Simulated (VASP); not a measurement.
Set up this calculation in VASP 6.6.1, as the native input.

| Property | Result |
| --- | --- |
| Task | single point |
| Functional | PBE |
| Potentials or basis | VASP PAW PBE potentials, release 64 (Pt, H) |
| Cutoff | 520 eV |
| k mesh | 5 × 5 × 1 |
| Occupations | gaussian, width 0.1 eV |
| Spin | no spin polarisation |
| Dipole correction | yes |
| Further INCAR settings | ALGO = Normal; EDIFF = 1e-07; NBANDS = 72 |

The structure of HPt12 lies in POSCAR:

```
HPt12
1.0
    5.6143281324      0.0000000000      0.0000000000
    0.0000000000      5.6143281324      0.0000000000
    0.0000000000      0.0000000000     19.3513900856
Pt H
12 1
Direct
    0.2500000000      0.2500000000      0.2067034969
    0.2500000000      0.7500000000      0.2067034969
    0.7500000000      0.2500000000      0.2067034969
    0.7500000000      0.7500000000      0.2067034969
    0.0000000000      0.0000000000      0.3062505494
    0.0000000000      0.5000000000      0.3062505494
    0.5000000000      0.0000000000      0.3062505494
    0.5000000000      0.5000000000      0.3062505494
    0.2500000000      0.2500000000      0.4057274465
    0.2500000000      0.7500000000      0.4057274465
    0.7500000000      0.2500000000      0.4057274465
    0.7500000000      0.7500000000      0.4057274465
    0.2500000000      0.4166666667      0.4727722828
```

One way to write it, as run:

INCAR

```
PREC = Accurate
ENCUT = 520
EDIFF = 1E-7
ISMEAR = 0
SIGMA = 0.1
LREAL = False
LASPH = True
NELM = 60
ALGO = Normal
ISIF = 2
LWAVE = False
LCHARG = False
LDIPOL = True
IDIPOL = 3
DIPOL = 0.5 0.5 0.319
GGA = PE
NBANDS = 72
```

KPOINTS

```
regular mesh
0
Gamma
  5 5 1
```

Potentials or basis: VASP PAW PBE potentials, release 64 (Pt, H).

Launch:

```bash
$ cat potpaw_PBE.64/Pt/POTCAR potpaw_PBE.64/H/POTCAR > POTCAR
$ mpirun -np 1 vasp_std > vasp.out
```

Results of the run:

The largest force is 0.456 eV/Å and the band gap on the k mesh is zero (an odd number of electrons rules out a gap without spin polarisation).

Caveat: spin-orbit coupling is left out, which moves the levels of the heavy elements.

Wall time 44 min on 1 thread of Intel Xeon 8259CL, on a shared host, peak memory 0.68 GiB.
